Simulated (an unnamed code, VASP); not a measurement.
## W3C: VASP beside the unnamed code

The input INCAR:

```
SYSTEM = W3C
ALGO     = Normal         ! electronic algorithm
DIPOL    = 0.5 0.5 0.339
EDIFF    = 1E-6           ! SCF threshold, eV
ENCUT    = 520            ! plane-wave cutoff, eV
GGA      = PS             ! functional
IDIPOL   = 3            
ISIF     = 2              ! what is computed and relaxed
ISMEAR   = 0              ! smearing method
LASPH    = .TRUE.         ! aspherical terms in the spheres
LCHARG   = .FALSE.        ! write CHGCAR
LDIPOL   = .TRUE.       
LREAL    = .FALSE.        ! projectors in reciprocal space
LWAVE    = .FALSE.        ! write WAVECAR
NBANDS   = 31             ! bands
NELM     = 60             ! most SCF steps
PREC     = Accurate       ! precision mode
SIGMA    = 0.1            ! smearing width, eV
```

The input KPOINTS:

```
k-points
0
G
  10 10 1
  0 0 0
```

The input POSCAR:

```
W3C
1.0
    2.7317561349      0.0000000000      0.0000000000
   -0.9105853783      2.5755243833      0.0000000000
    0.0000000000      0.0000000000     21.3158546942
W C
3 1
Direct
    0.5000000000      0.5000000000      0.1876537468
    0.0000000000      0.0000000000      0.2888907691
    0.5000000000      0.5000000000      0.3901253228
    0.6666666667      0.6666666667      0.4905200774
```

Input for the unnamed code:

```yaml
crystal:
  lattice:
    - [2.7317561349, 0.0, 0.0]
    - [-0.9105853783, 2.5755243833, 0.0]
    - [0.0, 0.0, 21.3158546942]
  atoms:
    - { symbol: W, position: [0.5, 0.5, 0.1876537468] }
    - { symbol: W, position: [0.0, 0.0, 0.2888907691] }
    - { symbol: W, position: [0.5, 0.5, 0.3901253228] }
    - { symbol: C, position: [0.6666666667, 0.6666666667, 0.4905200774] }
basis:
  ecutwfc: 420
kpoints:
  mp_grid: { grid: [10, 10, 1] }
hamiltonian:
  xc: pbesol
scf:
  occupations: { method: gaussian, width: 0.1 }
output:
  forces: true
  eigenvalues: true
efield:
  axis: 3
  dipole_correction: true
  ramp_width: 0.04
```

Alike in both runs: task single point; functional PBEsol; k mesh 10 × 10 × 1; occupations gaussian, width 0.1 eV; no spin polarisation.

|  | VASP | unnamed code |
| --- | --- | --- |
| version | VASP 6.6.1 | unnamed code |
| potentials or method | VASP PAW PBE potentials, release 64 (W_sv, C) | scalar-relativistic, plane waves, PAW |
| plane-wave cutoff (eV) | 520 | 420 |
| valence electrons in the cell | 46 | 46 |

```tsv
	VASP	unnamed code	unnamed code less VASP
gap on the k mesh at the Fermi level (eV)	none	none	-
rms of the force components (eV/Å)	1.392	1.392	-0.0004
```

VASP's potentials were made for PBE, not for PBEsol. Atom by atom the forces differ by 0.016 eV/Å (rms over components). A gap of «none» marks a metal or a gap that the smearing closes. The functional is the same, so the differences come from potentials, cutoffs and numerics.

Spin-orbit coupling is off throughout.

Time and hardware:

|  | VASP | unnamed code |
| --- | --- | --- |
| wall time | not given | 17 s |
| run on | 1 core | 1 thread |
| processor | Intel Xeon 8259CL | Intel Xeon Platinum 8375C (Ice Lake) |
| launch command | `mpirun -np 1 vasp_std > vasp.out` | `dft run input.yaml --threads 1 --pin off --max-ram 3072MiB --backend cpu --events-out ev --progress --plain --runs-dir out` |

Each run was timed once on a host shared with other jobs, which can slow it. A time includes anything else that the run computed. The unnamed code was a development build. These times show the scale of the cost.
